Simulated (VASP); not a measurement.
Here is a VASP 6.6.1 calculation.

The input POSCAR:

```
ZnHg2Te3
1.0
    7.2621488019      0.0000000000      0.0000000000
   -3.6310744009      6.2892053485      0.0000000000
    0.0000000000      0.0000000000      4.2330333972
Zn Hg Te
1 2 3
Direct
    0.0000000000      0.0000000000      0.0000000000
    0.3333333333      0.6666666667      0.0000000000
    0.6666666667      0.3333333333      0.0000000000
    0.5000000000      0.0000000000      0.5000000000
    0.0000000000      0.5000000000      0.5000000000
    0.5000000000      0.5000000000      0.5000000000
```

Contents of INCAR.step1:

```
PREC = Accurate
ENCUT = 550
ISMEAR = -1
SIGMA = 0.03
LREAL = False
LASPH = True
NELM = 120
NBANDS = 36
GGA = PE
ALGO = Normal
EDIFF = 1E-5
LWAVE = True
LCHARG = False
GGA_COMPAT = False
```

File INCAR.step2:

```
PREC = Accurate
ENCUT = 550
EDIFF = 1E-6
ISMEAR = -1
SIGMA = 0.03
LREAL = False
LASPH = True
NELM = 120
ALGO = Normal
ISIF = 2
LWAVE = False
LCHARG = False
METAGGA = R2SCAN
LMIXTAU = True
LUSE_VDW = True
IVDW_NL = 2
BPARAM = 11.95
CPARAM = 0.0093
NBANDS = 36
ISTART = 1
GGA_COMPAT = False
```

KPOINTS

```
Automatic mesh
0
Gamma
  6 6 6
```

Potentials or basis: VASP PAW PBE potentials, release 64 (Zn, Hg, Te).

Run with:

```console
$ cat potpaw_PBE.64/Zn/POTCAR potpaw_PBE.64/Hg/POTCAR potpaw_PBE.64/Te/POTCAR > POTCAR
$ cp INCAR.step1 INCAR
$ mpirun -np 1 vasp_std > vasp.out
$ cp INCAR.step2 INCAR
$ mpirun -np 1 vasp_std > vasp.out
```

Task: Predict the pressure.

Result: 0.3 GPa.

Task: Predict the band gap on the k mesh.

Result: Zero (bands 27 and 28 overlap by 0.91 eV).

Stress tensor (GPa, compression positive):
```
0.26 0.00 0.00
0.00 0.26 0.00
0.00 0.00 0.44
```

Caveat: the PAW data sets were made with another functional, which shifts forces and pressure a little; spin-orbit coupling is left out, which moves the levels of the heavy elements.

Time and hardware: the VASP run behind this (6 atoms in its input) needed 14 min of wall time on one MPI rank of virtual AMD Turin. The host was shared with other jobs.
